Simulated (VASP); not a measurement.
# TaN (Fm-3m) in VASP: further runs, part 2 of 2

VASP 6.6.1.

### Step 4. Relaxation of cell and atoms, PBEsol

INCAR reads:

```
PREC     = Accurate       # precision mode
ENCUT    = 600            # plane-wave cutoff, eV
EDIFF    = 1E-7           # SCF threshold, eV
ISMEAR   = 1              # smearing method
SIGMA    = 0.1            # smearing width, eV
LREAL    = False          # projectors in reciprocal space
LASPH    = True           # aspherical terms in the spheres
NELM     = 120            # most SCF steps
ALGO     = Normal         # electronic algorithm
ISIF     = 3              # what is computed and relaxed
LWAVE    = False          # write WAVECAR
LCHARG   = False          # write CHGCAR
GGA      = PS             # functional
IBRION   = 2              # ionic algorithm
NSW      = 80             # ionic steps
EDIFFG   = -0.02          # ionic threshold
GGA_COMPAT= False        
NELMIN   = 4
```

KPOINTS reads:

```
Automatic mesh
0
Gamma
  13 13 13
```

POSCAR reads:

```
TaN
1.0
    0.0000000000      2.1790000000      2.1790000000
    2.1790000000      0.0000000000      2.1790000000
    2.1790000000      2.1790000000      0.0000000000
Ta N
1 1
Direct
    0.5000000000      0.5000000000      0.5000000000
    0.0000000000      0.0000000000      0.0000000000
```

Potentials or basis: VASP PAW PBE potentials, release 64 (Ta_pv, N).

The run is started by

```console
> cat potpaw_PBE.64/Ta_pv/POTCAR potpaw_PBE.64/N/POTCAR > POTCAR
> mpirun -np 1 vasp_std > vasp.out
```

OUTCAR:

```text
PREC = Accurate
   ENCUT = 600
   EDIFF = 1E-7
   ISMEAR = 1
   LREAL = False
   LASPH = True
   NELM = 120
   ISIF = 3
   GGA = PS
   IBRION = 2
   NSW = 80
   EDIFFG = -0.02
   NELMIN = 4

 ion  position               nearest neighbor table
   1  0.500  0.500  0.500-   2 2.18   2 2.18   2 2.18   2 2.18   2 2.18   2 2.18
   2  0.000  0.000  0.000-   1 2.18   1 2.18   1 2.18   1 2.18   1 2.18   1 2.18

  LATTYP: Found a face centered cubic cell.
 ALAT       =     4.3580000000

  Lattice vectors:

 A1 = (   0.0000000000,   2.1790000000,   2.1790000000)
 A2 = (   2.1790000000,   0.0000000000,   2.1790000000)
 A3 = (   2.1790000000,   2.1790000000,   0.0000000000)

Analysis of symmetry for initial positions (statically):
=====================================================================
 Subroutine PRICEL returns:
 Original cell was already a primitive cell.

 Routine SETGRP: Setting up the symmetry group for a
 face centered cubic supercell.

 Subroutine GETGRP returns: Found 48 space group operations
 (whereof 48 operations were pure point group operations)
 out of a pool of 48 trial point group operations.

The static configuration has the point symmetry O_h .

Analysis of symmetry for dynamics (positions and initial velocities):
=====================================================================
 Subroutine PRICEL returns:
 Original cell was already a primitive cell.

 Routine SETGRP: Setting up the symmetry group for a
 face centered cubic supercell.

 Subroutine GETGRP returns: Found 48 space group operations
 (whereof 48 operations were pure point group operations)
 out of a pool of 48 trial point group operations.

The dynamic configuration has the point symmetry O_h .

 Subroutine INISYM returns: Found 48 space group operations
 (whereof 48 operations are pure point group operations),
 and found     1 'primitive' translations

----------------------------------------------------------------------------------------

                                     Primitive cell

  volume of cell :      20.6920

  direct lattice vectors                    reciprocal lattice vectors
     0.000000000  2.179000000  2.179000000    -0.229463056  0.229463056  0.229463056
     2.179000000  0.000000000  2.179000000     0.229463056 -0.229463056  0.229463056
     2.179000000  2.179000000  0.000000000     0.229463056  0.229463056 -0.229463056

  length of vectors
     3.081571352  3.081571352  3.081571352     0.397441672  0.397441672  0.397441672

  position of ions in fractional coordinates (direct lattice)
     0.500000000  0.500000000  0.500000000
     0.000000000  0.000000000  0.000000000

  ion indices of the primitive-cell ions
   primitive index   ion index
                 1           1
                 2           2

----------------------------------------------------------------------------------------

 KPOINTS: Automatic mesh

Automatic generation of k-mesh.
 Grid dimensions read from file:
 generate k-points for:   13   13   13

 Generating k-lattice:

  Cartesian coordinates                     Fractional coordinates (reciprocal lattice)
[... 51 lines left out ...]
   PREC   = accura    normal or accurate (medium, high low for compatibility)
   ISTART =      0    job   : 0-new  1-cont  2-samecut
   ICHARG =      2    charge: 1-file 2-atom 10-const
   ISPIN  =      1    spin polarized calculation?
   LNONCOLLINEAR =      F non collinear calculations
   LSORBIT =      F    spin-orbit coupling
   LASPH  =      T    aspherical Exc in radial PAW
   ENCUT  =  600.0 eV  44.10 Ry    6.64 a.u.   6.15  6.15  6.15*2*pi/ulx,y,z
   NELM   =    120;   NELMIN=  4; NELMDL= -5     # of ELM steps
   EDIFF  = 0.1E-06   stopping-criterion for ELM
   LREAL  =      F    real-space projection
   EDIFFG = -.2E-01   stopping-criterion for IOM
   NSW    =     80    number of steps for IOM
   IBRION =      2    ionic relax: 0-MD 1-quasi-New 2-CG
   NFREE  =      1    steps in history (QN), initial steepest desc. (CG)
   ISIF   =      3    stress and relaxation
   ISYM   =      2    0-nonsym 1-usesym 2-fastsym
   POTIM  = 0.5000    time-step for ionic-motion
   TEBEG  =    0.0;   TEEND  =   0.0 temperature during run
   PSTRESS=    0.0 pullay stress
   NELECT =      16.0000    total number of electrons
   NUPDOWN=      -1.0000    fix difference up-down
   EMIN   =  10.00;   EMAX   =-10.00  energy-range for DOS
   EFERMI =   0.00;   METHOD = LEGACY
   ISMEAR =     1;   SIGMA  =   0.10  broadening in eV -4-tet -1-fermi 0-gaus
   EFERMI_NEDOS =   21; number of points for ismear=-14 and -15
   IALGO  =     38    algorithm
   IMIX   =      4    mixing-type and parameters
     AMIX     =   0.40;   BMIX     =  1.00
     AMIX_MAG =   1.60;   BMIX_MAG =  1.00
  volume/ion in A,a.u.               =      10.35        69.82
  Fermi-wavevector in a.u.,A,eV,Ry     =   1.502615  2.839530 30.719922  2.257851
  Thomas-Fermi vector in A             =   2.613832
   LORBIT       =      0    0 simple, 1 ext, 2 COOP (PROOUT), +10 PAW based schemes
   GGA     = PS    functional components
   LHFCALC =     F    Hartree Fock is set to
   AEXX    =    0.0000 exact exchange contribution
   IVDW    =     0    specifies the selected vdW correction
   LEPSILON=     F    determine dielectric tensor
   LRPA    =     F    only Hartree local field effects (RPA)
 conjugate gradient relaxation of ions
 non-spin polarized calculation
 Methfessel and Paxton  Order N= 1 SIGMA  =   0.10
  energy-cutoff  :      600.00
  volume of cell :       20.69
 maximum number of plane-waves:       702
 NGX is ok and might be reduce to    28

--------------------------------------- Ionic step        1  -------------------------------------------

 number of electron      16.0000001 magnetization

 Free energy of the ion-electron system (eV)
  ---------------------------------------------------
  ext. energy  EPLUGINS =         0.00000000
  ---------------------------------------------------
  free energy    TOTEN  =       -23.21621954 eV

  energy without entropy =      -23.21653398  energy(sigma->0) =      -23.21632435

------------------------ aborting loop because EDIFF is reached ----------------------------------------

  FORCE on cell =-STRESS in cart. coord.  units (eV):
  Direction    XX          YY          ZZ          XY          YZ          ZX
  --------------------------------------------------------------------------------------
  -------------------------------------------------------------------------------------
  Total        0.6863807      0.6863807      0.6863807      0.0000000      0.0000000      0.0000000
  in kB       53.1464157     53.1464157     53.1464157      0.0000000      0.0000000      0.0000000
  external PRESSURE =      53.1464157 kB  Pullay stress =       0.0000000 kB
[... 59 lines left out ...]
--------------------------------------- Ionic step        3  -------------------------------------------

 number of electron      16.0000000 magnetization

 Free energy of the ion-electron system (eV)
  ---------------------------------------------------
  ext. energy  EPLUGINS =         0.00000000
  ---------------------------------------------------
  free energy    TOTEN  =       -23.22111358 eV

  energy without entropy =      -23.22144069  energy(sigma->0) =      -23.22122261

 E-fermi :   9.6029     XC(G=0): -13.6593

 val. band max:        9.5916681561   @ k =  -0.2308   0.2308   0.0000
 cond. band min:       9.6111817937   @ k =  -0.3846   0.2308   0.0000
 fundamental gap:      0.0195136375
 Fermi energy:         9.6028779708

 k-point     1 :       0.0000    0.0000    0.0000
  band No.  band energies     occupation
      1     -26.1596      2.00000
      2     -26.1596      2.00000
      3     -26.1596      2.00000
      4      -9.3924      2.00000
      5       5.6899      2.00000
      6       5.6899      2.00000
      7       5.6899      2.00000
      8       7.3564      2.00000
      9       7.3564      2.00000
     10       7.3564      2.00000
     11       9.5499      1.77241
     12       9.5499      1.77241
[... 331 lines left out ...]
 k-point    24 :       0.4615    0.1538    0.0000
  band No.  band energies     occupation
      1     -26.9401      2.00000
      2     -26.3436      2.00000
      3     -26.2979      2.00000
      4      -6.8634      2.00000
      5       0.0341      2.00000
      6       2.1787      2.00000
      7       2.5536      2.00000
      8       8.6110      2.00000
      9      11.7834      0.00000
     10      11.8505      0.00000
     11      14.5985      0.00000
     12      15.1682      0.00000

 [... further k-points ...]

------------------------ aborting loop because EDIFF is reached ----------------------------------------

  FORCE on cell =-STRESS in cart. coord.  units (eV):
  Direction    XX          YY          ZZ          XY          YZ          ZX
  --------------------------------------------------------------------------------------
  -------------------------------------------------------------------------------------
  Total       -0.0077227     -0.0077227     -0.0077227      0.0000000      0.0000000      0.0000000
  in kB       -0.5893323     -0.5893323     -0.5893323      0.0000000      0.0000000      0.0000000
  external PRESSURE =      -0.5893323 kB  Pullay stress =       0.0000000 kB
[... 17 lines left out ...]
  FREE ENERGIE OF THE ION-ELECTRON SYSTEM (eV)
  ---------------------------------------------------
  free  energy   TOTEN  =       -23.2211135766 eV

  energy  without entropy=      -23.2214406905  energy(sigma->0) =      -23.22122261

 reached required accuracy - stopping structural energy minimisation
```

It took 59 s on 1 thread of Intel Xeon 8481C, shared host; peak memory 0.19 GiB.

What came out:

| Property | Result |
| --- | --- |
| Free energy | -23.2211 eV |
| Relaxed volume | 10.50 Å³/atom |
| Relaxed cell | a = 3.097 Å, b = 3.097 Å, c = 3.097 Å, α = 60.00°, β = 60.00°, γ = 60.00° |
| Space group after relaxing (to 0.1 Å) | Fm-3m (No. 225) |
| Energy gained by relaxing | 2.4 meV/atom |
| Ionic steps | 3 |
| Pressure after relaxing | -0.1 GPa |

The path:
```tsv
step	energy change (eV)	largest force (eV/Å)	pressure (GPa)	volume (Å³)
1	0.0000	0.0000	5.31	20.69
2	0.0229	0.0000	-11.56	21.74
3	-0.0049	0.0000	-0.06	21.00
```

Final structure:
```yaml
crystal:
  lattice:
    - [0.00000, 2.18959, 2.18959]
    - [2.18959, 0.00000, 2.18959]
    - [2.18959, 2.18959, 0.00000]
  atoms:
    - { symbol: Ta, position: [0.50000, 0.50000, 0.50000] }
    - { symbol: N, position: [0.00000, 0.00000, 0.00000] }
```

Caveat: the highest band is partly filled, so the run has too few bands; the PAW data sets were made with another functional, which shifts forces and pressure a little; spin-orbit coupling is left out, which moves the levels of the heavy elements. Zero-point motion and thermal expansion aren't in these numbers.

### Step 5. The runs side by side

| task | level | cell | pressure (GPa) | relaxed volume (Å³/atom) |
| --- | --- | --- | --- | --- |
| relaxation of cell and atoms | PBE | relaxed from a = 3.082 Å, angles 60.0°, 2 atoms | 0.0 | 10.79 |
| single point | PBEsol | a = 3.094 Å, angles 60.0°, 2 atoms | 0.9 | - |
| relaxation of cell and atoms | PBEsol | relaxed from a = 3.082 Å, angles 60.0°, 2 atoms | -0.1 | 10.50 |

Alike in all rows: potentials or basis VASP PAW PBE potentials, release 64 (Ta_pv, N); no spin polarisation; k mesh 13 × 13 × 13; cutoff (eV) 600; smearing methfessel-paxton 0.1 eV.

Caveats: spin-orbit coupling is left out, which moves the levels of the heavy elements; the highest band is partly filled, so the run has too few bands (at least some runs); the PAW data sets were made with another functional, which shifts forces and pressure a little (at least some runs).

Total energies depend on the potentials used, so only differences within one code and one set of settings carry meaning.
